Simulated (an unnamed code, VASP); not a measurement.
**One calculation of MgTl, two programs**

```xyz
2
Lattice="3.6350 -0.0364 -0.0364 -0.0364 3.6350 -0.0364 -0.0364 -0.0364 3.6350" Properties=species:S:1:pos:R:3 pbc="T T T"
Mg    0.0000    0.0000    0.0000
Tl    1.7811    1.7811    1.7811
```

Change from the starting cell: equal xy, yz and zx shear strains of -2 %, crystal datasets.

Alike in both runs: task electric field gradients; functional LDA; k mesh 9 × 9 × 9; occupations fermi-dirac, width 0.05 eV; no spin polarisation.

|  | VASP | unnamed code |
| --- | --- | --- |
| version | VASP 6.6.1 | unnamed code |
| potentials or method | VASP PAW LDA potentials, release 64 (Mg, Tl_d), cutoff 520 eV | all-electron PAW with datasets made for the crystal, scalar-relativistic |

|  | VASP | unnamed code | unnamed code less VASP |
| --- | --- | --- | --- |
| pressure (GPa) | -2.7 | -2.4 | +0.28 |
| size of Vzz on the site where it differs most (V/Å²) | 41.7 | 36.1 | -5.63 |

LDA's correlation is that of Perdew and Zunger in VASP and of Perdew and Wang (1992) in the unnamed code. The unnamed code ran all-electron here, and VASP with PAW potentials.

Spin-orbit coupling is off throughout.

Cost of the runs:

- unnamed code: 9.1 s of wall time on 1 thread of an Arm Neoverse V1, started by `dft run input.yaml --threads 1 --pin off --max-ram 3072MiB --backend cpu --events-out ev --progress --plain --runs-dir out`.

Each run was timed once on a shared host, so it is rough. A time includes anything else that the run computed. The unnamed code was a development build.
